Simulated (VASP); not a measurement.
# SnSe2 (P-3m1) in VASP: a series of runs

SnSe2 is run at these levels: PBE+D3(BJ); tasks: relaxation of shape and atoms at fixed volume.

Everything below comes from runs of VASP 6.6.1. Logs are shortened: lines on timing, memory, paths and dates and some standing lists are left out, and cuts for length are marked.

## (1) The cell of the first run

Symmetry: P-3m1, No. 164, trigonal system. The conventional cell has a = 3.878 Å, b = 3.878 Å, c = 6.069 Å, α = 90.00°, β = 90.00°, γ = 120.00°. Sn (site symmetry -3m) has 6 Se at 2.76 Å within 3.6 Å. Se (site symmetry 3m) has 3 Sn at 2.76 Å and 3 Se at 3.62 Å within 3.7 Å.

## (2) Relaxation of shape and atoms at fixed volume, PBE+D3(BJ) (26.34 Å³/atom)

Input file INCAR:

```
SYSTEM = SnSe2
PREC = Accurate ; ENCUT = 500
EDIFF = 1E-7 ; ISMEAR = 0
SIGMA = 0.02 ; LREAL = .FALSE.
LASPH = .TRUE. ; NELM = 120
ALGO = Normal ; ISIF = 4
LWAVE = .FALSE. ; LCHARG = .FALSE.
GGA = PE ; IVDW = 12
IBRION = 2 ; NSW = 50
EDIFFG = -0.01 ; GGA_COMPAT = .FALSE.
NELMIN = 4
```

Input file KPOINTS:

```
Automatic mesh
0
G
  12 12 6
  0 0 0
```

Input file POSCAR:

```
SnSe2
1.0
    3.8775391909      0.0000000000      0.0000000000
   -1.9387695954      3.3580474435      0.0000000000
    0.0000000000      0.0000000000      6.0687762343
Sn Se
1 2
Direct
    0.0000000000      0.0000000000      0.0000000000
    0.3333333333      0.6666666667      0.2651834336
    0.6666666667      0.3333333333      0.7348165664
```

Potentials or basis: VASP PAW PBE potentials, release 64 (Sn_d, Se).

On the command line:

```console
$ cat potpaw_PBE.64/Sn_d/POTCAR potpaw_PBE.64/Se/POTCAR > POTCAR
$ mpirun -np 1 vasp_std > vasp.out
```

OUTCAR:

```text
SYSTEM = SnSe2
   PREC = Accurate
   ENCUT = 500
   EDIFF = 1E-7
   ISMEAR = 0
   LREAL = .FALSE.
   LASPH = .TRUE.
   NELM = 120
   ISIF = 4
   GGA = PE
   IVDW = 12
   IBRION = 2
   NSW = 50
   EDIFFG = -0.01
   NELMIN = 4
 IVDW          = 12

 ion  position               nearest neighbor table
   1  0.000  0.000  0.000-   2 2.76   3 2.76   2 2.76   3 2.76   3 2.76   2 2.76
   2  0.333  0.667  0.265-   1 2.76   1 2.76   1 2.76
   3  0.667  0.333  0.735-   1 2.76   1 2.76   1 2.76

  LATTYP: Found a hexagonal cell.
 ALAT       =     3.8775391909
 C/A-ratio  =     1.5651102247

  Lattice vectors:

 A1 = (   3.8775391909,   0.0000000000,   0.0000000000)
 A2 = (  -1.9387695954,   3.3580474435,   0.0000000000)
 A3 = (   0.0000000000,   0.0000000000,   6.0687762343)

Analysis of symmetry for initial positions (statically):
=====================================================================
 Subroutine PRICEL returns:
 Original cell was already a primitive cell.

 Routine SETGRP: Setting up the symmetry group for a
 hexagonal supercell.

 Subroutine GETGRP returns: Found 12 space group operations
 (whereof 12 operations were pure point group operations)
 out of a pool of 24 trial point group operations.

The static configuration has the point symmetry D_3d.

Analysis of symmetry for dynamics (positions and initial velocities):
=====================================================================
 Subroutine PRICEL returns:
 Original cell was already a primitive cell.

 Routine SETGRP: Setting up the symmetry group for a
 hexagonal supercell.

 Subroutine GETGRP returns: Found 12 space group operations
 (whereof 12 operations were pure point group operations)
 out of a pool of 24 trial point group operations.

The dynamic configuration has the point symmetry D_3d.

 Subroutine INISYM returns: Found 12 space group operations
 (whereof 12 operations are pure point group operations),
 and found     1 'primitive' translations

----------------------------------------------------------------------------------------

                                     Primitive cell

  volume of cell :      79.0213

  direct lattice vectors                    reciprocal lattice vectors
     3.877539191  0.000000000  0.000000000     0.257895524  0.148896050  0.000000000
    -1.938769595  3.358047443  0.000000000     0.000000000  0.297792100  0.000000000
     0.000000000  0.000000000  6.068776234     0.000000000  0.000000000  0.164777866
[... 69 lines left out ...]
   number of dos      NEDOS =    301   number of ions     NIONS =      3
   total plane-waves  NPLWV =  37632
   dimension x,y,z NGX =    28 NGY =   28 NGZ =   48
   dimension x,y,z NGXF=    56 NGYF=   56 NGZF=   96
   ions per type =               1   2
   NGX,Y,Z   is equivalent  to a cutoff of  12.00, 12.00, 13.15 a.u.
   NGXF,Y,Z  is equivalent  to a cutoff of  24.01, 24.01, 26.30 a.u.
 SYSTEM =  SnSe2
   PREC   = accura    normal or accurate (medium, high low for compatibility)
   ISTART =      0    job   : 0-new  1-cont  2-samecut
   ICHARG =      2    charge: 1-file 2-atom 10-const
   ISPIN  =      1    spin polarized calculation?
   LNONCOLLINEAR =      F non collinear calculations
   LSORBIT =      F    spin-orbit coupling
   LASPH  =      T    aspherical Exc in radial PAW
   ENCUT  =  500.0 eV  36.75 Ry    6.06 a.u.   7.07  7.07 11.06*2*pi/ulx,y,z
   NELM   =    120;   NELMIN=  4; NELMDL= -5     # of ELM steps
   EDIFF  = 0.1E-06   stopping-criterion for ELM
   LREAL  =      F    real-space projection
   EDIFFG = -.1E-01   stopping-criterion for IOM
   NSW    =     50    number of steps for IOM
   IBRION =      2    ionic relax: 0-MD 1-quasi-New 2-CG
   NFREE  =      1    steps in history (QN), initial steepest desc. (CG)
   ISIF   =      4    stress and relaxation
   ISYM   =      2    0-nonsym 1-usesym 2-fastsym
   POTIM  = 0.5000    time-step for ionic-motion
   TEBEG  =    0.0;   TEEND  =   0.0 temperature during run
   PSTRESS=    0.0 pullay stress
   NELECT =      26.0000    total number of electrons
   NUPDOWN=      -1.0000    fix difference up-down
   EMIN   =  10.00;   EMAX   =-10.00  energy-range for DOS
   EFERMI =   0.00;   METHOD = LEGACY
   ISMEAR =     0;   SIGMA  =   0.02  broadening in eV -4-tet -1-fermi 0-gaus
   EFERMI_NEDOS =   21; number of points for ismear=-14 and -15
   IALGO  =     38    algorithm
   IMIX   =      4    mixing-type and parameters
     AMIX     =   0.40;   BMIX     =  1.00
     AMIX_MAG =   1.60;   BMIX_MAG =  1.00
  volume/ion in A,a.u.               =      26.34       177.75
  Fermi-wavevector in a.u.,A,eV,Ry     =   1.130189  2.135748 17.379104  1.277328
  Thomas-Fermi vector in A             =   2.266885
   LORBIT       =      0    0 simple, 1 ext, 2 COOP (PROOUT), +10 PAW based schemes
   GGA     = PE    functional components
   LHFCALC =     F    Hartree Fock is set to
   AEXX    =    0.0000 exact exchange contribution
   IVDW    =    12    specifies the selected vdW correction
   LEPSILON=     F    determine dielectric tensor
   LRPA    =     F    only Hartree local field effects (RPA)
 conjugate gradient relaxation of ions
 non-spin polarized calculation
 Gauss-broadening in eV      SIGMA  =   0.02
  energy-cutoff  :      500.00
  volume of cell :       79.02
 maximum number of plane-waves:      2037
   NGX = 15   NGY = 15   NGZ = 23

--------------------------------------- Ionic step        1  -------------------------------------------

 number of electron      26.0000014 magnetization

 Free energy of the ion-electron system (eV)
  ---------------------------------------------------
  ext. energy  EPLUGINS =         0.00000000
  ---------------------------------------------------
  free energy    TOTEN  =       -11.82714460 eV

  energy without entropy =      -11.82714460  energy(sigma->0) =      -11.82714460

------------------------ aborting loop because EDIFF is reached ----------------------------------------

 Edisp (eV)   -1.05896

 E8    (eV) :    -0.4636
[... 237 lines left out ...]
--------------------------------------- Ionic step        7  -------------------------------------------

 number of electron      26.0000010 magnetization

 Free energy of the ion-electron system (eV)
  ---------------------------------------------------
  ext. energy  EPLUGINS =         0.00000000
  ---------------------------------------------------
  free energy    TOTEN  =       -11.83523361 eV

  energy without entropy =      -11.83523361  energy(sigma->0) =      -11.83523361

 E-fermi :   4.1345     XC(G=0):  -9.4027

 val. band max:        4.0256918725   @ k =   0.0833   0.0833   0.0000
 cond. band min:       4.5040992825   @ k =   0.0000   0.4167   0.3333
 fundamental gap:      0.4784074100
 Fermi energy:         4.1344692753

 k-point     1 :       0.0000    0.0000    0.0000
  band No.  band energies     occupation
      1     -17.2773      2.00000
      2     -17.2773      2.00000
      3     -17.2440      2.00000
      4     -17.2336      2.00000
      5     -17.2336      2.00000
      6      -9.7154      2.00000
[... 457 lines left out ...]
      4     -17.2359      2.00000
      5     -17.2325      2.00000
      6      -9.4141      2.00000
[... 9 lines left out ...]
     16       8.8033      0.00000
     17       9.0860      0.00000

 [... further k-points ...]

------------------------ aborting loop because EDIFF is reached ----------------------------------------

 Edisp (eV)   -1.05815

 E8    (eV) :    -0.4631
[... 26 lines left out ...]
  FREE ENERGIE OF THE ION-ELECTRON SYSTEM (eV)
  ---------------------------------------------------
  free  energy   TOTEN  =       -12.8933803464 eV

  energy  without entropy=      -12.8933803464  energy(sigma->0) =      -12.89338035

 reached required accuracy - stopping structural energy minimisation
```

CONTCAR:

```text
SnSe2
   1.00000000000000
     3.8518431782277518   -0.0000000000047155   -0.0000000000000000
    -1.9259215890682913    3.3357940437503815    0.0000000000000001
    -0.0000000000000000    0.0000000000000001    6.1500170845948716
  Sn              Se
     1     2
Direct
     0.0000000000000000    0.0000000000000000    0.0000000000000000
     0.3333333332999970    0.6666666667000030    0.2596015421713188
     0.6666666667000030    0.3333333332999970    0.7403984578286812

  0.00000000E+00  0.00000000E+00  0.00000000E+00
  0.00000000E+00  0.00000000E+00  0.00000000E+00
  0.00000000E+00  0.00000000E+00  0.00000000E+00
```

Wall time 12 min (1 thread of Oxide Virtual Turin-like, shared host); peak memory 0.26 GiB.

Results:

```
Free energy                  : -12.8934 eV
Energy gained by relaxing    : 2.4 meV/atom
Ionic steps                  : 7
Pressure after relaxing      : -0.7 GPa
Largest force after relaxing : 0.009 eV/Å
Band gap on the k mesh       : 0.48 eV (least direct gap 0.91 eV)
Dispersion energy per atom   : -0.353 eV
```

Forces on the atoms (eV/Å):
```
Sn   0.000  0.000  0.000
Se   0.000  0.000 -0.009
Se   0.000  0.000  0.009
```

The path:
```
step  energy change (eV)  largest force (eV/Å)  pressure (GPa)  volume (Å³)
   1              0.0000                0.2043           -1.78        79.02
   2             -0.0032                0.1167           -1.49        79.02
   3             -0.0046                0.0113           -1.14        79.02
   4             -0.0062                0.0109           -1.01        79.02
   5             -0.0071                0.0104           -0.84        79.02
   6             -0.0064                0.0094           -0.50        79.02
   7             -0.0073                0.0092           -0.74        79.02
```

Final structure:
```yaml
crystal:
  lattice:
    - [3.85184, 0.00000, 0.00000]
    - [-1.92592, 3.33579, 0.00000]
    - [0.00000, 0.00000, 6.15002]
  atoms:
    - { symbol: Sn, position: [0.00000, 0.00000, 0.00000] }
    - { symbol: Se, position: [0.33333, 0.66667, 0.25960] }
    - { symbol: Se, position: [0.66667, 0.33333, 0.74040] }
```

Caveat: semilocal functionals underestimate gaps, and a narrow one can read as zero; spin-orbit coupling is left out, which moves the levels of the heavy elements. A k mesh can miss the band edges.

[end of part 1 of 3]
